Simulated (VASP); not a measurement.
Runs of VASP 6.6.1 on SnTe. It takes space group F-43m (No. 216, cubic). The conventional cell has a = 7.168 Å, b = 7.168 Å, c = 7.168 Å, α = 90.00°, β = 90.00°, γ = 90.00°. Sn (site symmetry -43m) has 4 Te at 3.10 Å within 4.1 Å. Te (site symmetry -43m) has 4 Sn at 3.10 Å within 4.1 Å. 

```csv
level,spin,smearing,grid for exact exchange (PRECFOCK),share of exact exchange,screening parameter,gap on the mesh (eV),pressure (GPa)
r2SCAN,off,fermi-dirac 0.2 eV,-,-,-,(a),-0.5
PBE-based global hybrid with 30 % exact exchange,off,fermi-dirac 0.02 eV,Normal,0.3,-,1.10,-0.3
r2SCAN,off,gaussian 0.001 eV,-,-,-,0.09,-0.1
r2SCAN,"collinear, zero start",fermi-dirac 0.02 eV,-,-,-,0.09,-0.2
PBE-based screened hybrid with 40 % exact exchange,off,fermi-dirac 0.02 eV,Normal,0.4,0.2078 1/Å,0.48,-0.5
HSE06,off,fermi-dirac 0.02 eV,Normal,0.25,0.2079 1/Å,0.29,-0.2
r2SCAN,off,fermi-dirac 0.02 eV,-,-,-,0.09,-0.2
r2SCAN,off,tetrahedron,-,-,-,-,-0.1
r2SCAN,off,methfessel-paxton 0.05 eV,-,-,-,0.09,-0.1
r2SCAN,off,fermi-dirac 0.001 eV,-,-,-,0.09,-0.1
PBE-based screened hybrid with 20 % exact exchange,off,fermi-dirac 0.02 eV,Normal,0.2,0.2078 1/Å,(b),0.0
PBE-based screened hybrid with 30 % exact exchange,off,fermi-dirac 0.02 eV,Normal,0.3,0.1 1/Å,0.65,-0.3
```

Alike in all rows: task single point; potentials or basis VASP PAW PBE potentials, release 64 (Sn_d, Te); cell as given; k mesh 4 × 4 × 4; cutoff (eV) 520.

**Question.** Fill in the values left out.

**Answer.** (a) 0.11; (b) 0.23.

Caveats: some runs use coarse meshes; the PAW data sets were made with another functional, which shifts forces and pressure a little; spin-orbit coupling is left out, which moves the levels of the heavy elements; tetrahedron occupations give inexact forces and stress in metals (at least some runs).

A k mesh can miss the band edges, and the runs leave out spin-orbit coupling on Sn, Te.

Timing: 12 timed runs behind this (inputs of 2 atoms) took 2.4 to 31 min of wall time each (median 8.3 min), on one MPI rank of AMD EPYC 7R13 (Zen 3) or Intel Xeon Platinum 8488C (Sapphire Rapids). For example: r2SCAN single point (7 runs), 2.4 to 9.6 min each; HSE06 single point, 25 min. Launch command: `mpirun -np 1 vasp_std > vasp.out`. The times give a sense of scale, and aren't a controlled comparison. The hosts were shared with other jobs.
